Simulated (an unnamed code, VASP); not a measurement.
**Cd2O in VASP and in the unnamed code**

```
Cd O
1.0
     3.37733    0.00000    0.00000
    -1.68866    2.92485    0.00000
     0.00000    0.00000   10.23595
Cd O
4 2
Direct
  0.00000 0.00000 0.00000
  0.33333 0.66667 0.72815
  0.66667 0.33333 0.27185
  0.00000 0.00000 0.50000
  0.33333 0.66667 0.13469
  0.66667 0.33333 0.86531
```

Alike in both runs: task single point; functional r2SCAN; k mesh 12 × 12 × 4; occupations gaussian, width 0.1 eV; no spin polarisation.

```csv
,VASP,unnamed code
version,VASP 6.6.1,unnamed code
potentials or method,"VASP PAW PBE potentials, release 64 (Cd, O)","scalar-relativistic, plane waves, PAW"
plane-wave cutoff (eV),520,500
valence electrons in the cell,60,92
```

|  | VASP | unnamed code | unnamed code less VASP |
| --- | --- | --- | --- |
| gap on the k mesh at the Fermi level (eV) | none | none | - |
| pressure (GPa) | -2.8 | -3.7 | -0.87 |
| traceless stress, the component that is largest in VASP (GPa) | -0.15 | -0.20 | -0.046 |
| rms of the force components (eV/Å) | 0.017 | 0.038 | +0.0206 |

VASP's potentials were made for PBE, not for r2SCAN. Atom by atom the forces differ by 0.023 eV/Å (rms over components). A gap of «none» marks a metal or a gap that the smearing closes. VASP's potentials hold 60 valence electrons a cell and the unnamed code's 92, so a difference there can come from the potentials and not from the codes.

Cost of the runs:

- unnamed code: 140 s of wall time on 1 thread of an Intel Xeon Platinum 8488C (Sapphire Rapids), started by `dft run input.yaml --threads 1 --pin off --max-ram 2560MiB --backend cpu --events-out ev --progress --plain --runs-dir out`.

Each time is that of a single run on a host shared with other jobs, which can slow it. A time includes anything else that the run computed. The unnamed code was a development build. These times show the scale of the cost.
